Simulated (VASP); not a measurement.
Write the native input for VASP 6.6.1 that does the following.

| Quantity | Value |
| --- | --- |
| Task | single point |
| Functional | PBE |
| Potentials or basis | VASP PAW PBE potentials, release 64 (Li_sv, Ca_sv, F) |
| Cutoff | 750 eV |
| k mesh | 5 × 5 × 5 |
| Occupations | gaussian, width 0.01 eV |
| Spin | no spin polarisation |
| Dipole correction | no |
| Further INCAR settings | ALGO = Normal; EDIFF = 1e-06; NBANDS = 25 |

The structure of LiCaF3 lies in POSCAR:

```
LiCaF3
1.0
    3.7612440000      0.0000000000      0.0000000000
    0.0000000000      3.7612440000      0.0000000000
    0.0000000000      0.0000000000      3.7612440000
Li Ca F
1 1 3
Direct
    0.5000000000      0.5000000000      0.5000000000
    0.0000000000      0.0000000000     -0.0066467371
    0.0000000000      0.5000000000      0.5000000000
    0.5000000000      0.5000000000      0.0000000000
    0.5000000000      0.0000000000      0.5000000000
```

The input as run:

INCAR

```
SYSTEM = LiCaF3
PREC = Accurate ; ENCUT = 750
EDIFF = 1E-6 ; ISMEAR = 0
SIGMA = 0.01 ; LREAL = .False.
LASPH = .True. ; NELM = 120
ALGO = Normal ; ISIF = 2
LWAVE = .False. ; LCHARG = .False.
GGA = PE ; NBANDS = 25
GGA_COMPAT = .False.
```

KPOINTS

```
Automatic mesh
0
Gamma
  5 5 5
  0 0 0
```

Potentials or basis: VASP PAW PBE potentials, release 64 (Li_sv, Ca_sv, F).

The run is started by

```bash
$ cat potpaw_PBE.64/Li_sv/POTCAR potpaw_PBE.64/Ca_sv/POTCAR potpaw_PBE.64/F/POTCAR > POTCAR
$ mpirun -np 1 vasp_std > vasp.out
```

Results of the run:

```json
{
  "Pressure": "-0.2 GPa",
  "Largest force": "0.028 eV/Å",
  "Band gap on the k mesh": "6.57 eV (least direct gap 6.60 eV)"
}
```

Wall time 28 s on 1 thread of Intel Xeon 8481C, on a shared host, peak memory 0.22 GiB.
